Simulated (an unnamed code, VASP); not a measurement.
**La in VASP and in the unnamed code**

The input INCAR:

```
SYSTEM = La
PREC     = Accurate       ! precision mode
ENCUT    = 520            ! plane-wave cutoff, eV
EDIFF    = 1E-7           ! SCF threshold, eV
ISMEAR   = -1             ! smearing method
SIGMA    = 0.1            ! smearing width, eV
LREAL    = .FALSE.        ! projectors in reciprocal space
LASPH    = .TRUE.         ! aspherical terms in the spheres
NELM     = 60             ! most SCF steps
ALGO     = Normal         ! electronic algorithm
ISIF     = 2              ! what is computed and relaxed
LWAVE    = .FALSE.        ! write WAVECAR
LCHARG   = .FALSE.        ! write CHGCAR
GGA      = RP             ! functional
NBANDS   = 12             ! bands
```

Contents of KPOINTS:

```
regular mesh
0
G
  12 12 12
  0 0 0
```

File POSCAR:

```
La
1.0
   -2.1530490936      2.1530490936      2.1530490936
    2.1530490936     -2.1530490936      2.1530490936
    2.1530490936      2.1530490936     -2.1530490936
La
1
Direct
    0.0000000000      0.0000000000      0.0000000000
```

Input for the unnamed code:

```yaml
crystal:
  lattice:
    - [-2.1530490936, 2.1530490936, 2.1530490936]
    - [2.1530490936, -2.1530490936, 2.1530490936]
    - [2.1530490936, 2.1530490936, -2.1530490936]
  atoms:
    - { symbol: La, position: [0.0, 0.0, 0.0] }
hamiltonian:
  xc: rpbe
  pseudopotentials:
    kind: paw
    paw:
      La: "pseudopotentials/La.paw"
basis:
  ecutwfc: 420
  fft_grid_basis: typed
kpoints:
  mp_grid: { grid: [12, 12, 12], shift: [0, 0, 0] }
magnetization:
  spin_polarized: false
scf:
  occupations: { method: fermi_dirac, width: 0.1 }
  lower_state_search: "off"
output:
  stress: true
```

Alike in both runs: task single point; functional RPBE; k mesh 12 × 12 × 12; occupations fermi-dirac, width 0.1 eV; no spin polarisation.

```csv
,VASP,unnamed code
version,VASP 6.6.1,unnamed code
potentials or method,"VASP PAW PBE potentials, release 64 (La)","plane waves (420 eV) with PAW, scalar-relativistic"
plane-wave cutoff (eV),520,420
valence electrons in the cell,11,11
```

```csv
,VASP,unnamed code,unnamed code less VASP
pressure (GPa),0.0,0.0,-0.01
```

VASP's potentials were made for PBE, not for RPBE.

Spin-orbit coupling is off throughout.

How long it took:

|  | VASP | unnamed code |
| --- | --- | --- |
| wall time | not given | 1.1 s |
| run on | 1 core | 2 threads |
| processor | Intel Xeon Platinum 8259CL (Skylake/Cascade Lake) | Arm Neoverse V1 |
| launch command | `mpirun -np 1 vasp_std > vasp.out` | not recorded |

Each time is that of a single run on a host shared with other jobs, which can slow it. A time includes anything else that the run computed. The unnamed code was a development build. These times show the scale of the cost.
